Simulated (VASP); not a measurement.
# Pd2PtS3: relaxation of cell and atoms with PBE

The system is Pd2PtS3.

```
Pd Pt S
1.0
    -2.94205    2.94205    3.96628
     2.94205   -2.94205    3.96628
     2.94205    2.94205   -3.96628
Pd Pt S
2 1 3
Direct
  0.75000 0.25000 0.50000
  0.25000 0.75000 0.50000
  0.50000 0.50000 0.00000
  0.50000 0.00000 0.50000
  0.00000 0.50000 0.50000
  0.00000 0.00000 0.00000
```

The cell was generated, and may not be a known phase.

```
Program                : VASP 6.6.1
Task                   : relaxation of cell and atoms
Functional             : PBE
Potentials or basis    : VASP PAW PBE potentials, release 64 (Pd, Pt, S)
Cutoff                 : 600 eV
k mesh                 : 4 × 4 × 4
Occupations            : gaussian, width 0.1 eV
Spin                   : no spin polarisation
Dipole correction      : no
Further INCAR settings : ALGO = Normal; EDIFF = 1e-06; IBRION = 2; EDIFFG = -0.04; NSW = 90; ISIF = 3
```

- Relaxed volume: 17.76 Å³/atom
- Relaxed cell: a = 5.736 Å, b = 5.736 Å, c = 5.736 Å, α = 130.54°, β = 130.54°, γ = 72.55°
- Space group after relaxing (to 0.1 Å): I4/mmm (No. 139)
- Energy gained by relaxing: 939.9 meV/atom
- Ionic steps: 8
- Pressure after relaxing: -0.1 GPa
- Band gap on the k mesh: zero (bands 24 and 25 overlap by 0.82 eV)

Stress tensor (GPa, compression positive):
```
-0.17  0.00  0.00
 0.00 -0.17  0.00
 0.00  0.00 -0.03
```

Step by step:
| step | energy change (eV) | largest force (eV/Å) | pressure (GPa) | volume (Å³) |
| --- | --- | --- | --- | --- |
| 1 | 0.0000 | 0.0000 | 7.66 | 137.32 |
| 2 | -2.4770 | 0.0000 | -15.04 | 152.75 |
| 3 | -2.9157 | 0.0000 | -12.59 | 147.15 |
| 4 | -5.3792 | 0.0000 | -7.40 | 116.64 |
| 5 | -5.5752 | 0.0000 | -2.93 | 109.49 |
| 6 | -5.5770 | 0.0000 | -2.31 | 108.74 |
| 7 | -5.6350 | 0.0000 | 0.56 | 105.99 |
| 8 | -5.6395 | 0.0000 | -0.12 | 106.54 |

Final structure:
```xyz
6
Lattice="-2.3999 2.3999 4.6245 2.3999 -2.3999 4.6245 2.3999 2.3999 -4.6245" Properties=species:S:1:pos:R:3 pbc="T T T"
Pd    0.0000    2.3999    2.3122
Pd    2.3999    0.0000    2.3122
Pt    0.0000    0.0000    4.6245
S     2.3999    0.0000    4.6245
S     2.3999    0.0000    0.0000
S     2.3999   -2.3999    4.6245
```

Levels at points of the mesh, in eV from the Fermi level:
| k point | band 21 | band 22 | band 23 | band 24 | band 25 | band 26 | band 27 | band 28 |
| --- | --- | --- | --- | --- | --- | --- | --- | --- |
| (0.00, 0.00, 0.00) | -1.42 | -1.05 | -0.77 | -0.17 | 0.89 | 0.93 | 2.00 | 4.65 |
| (0.50, 0.00, 0.00) | -1.31 | -1.28 | -1.06 | -0.86 | -0.31 | 0.79 | 2.54 | 3.92 |
| (0.50, 0.50, 0.00) | -1.18 | -1.02 | -0.87 | -0.76 | 0.41 | 0.77 | 2.32 | 2.82 |
| (0.50, 0.50, 0.50) | -1.04 | -0.88 | -0.88 | -0.77 | -0.20 | 1.05 | 4.60 | 4.60 |

It took 3.8 min on 1 thread of Intel(R) Xeon(R) 6975P-C (Granite Rapids) (shared host), peak memory 0.38 GiB.

Caveat: the volume moved by over 15 % at a fixed basis, so the end points are rough; spin-orbit coupling is left out, which moves the levels of the heavy elements.
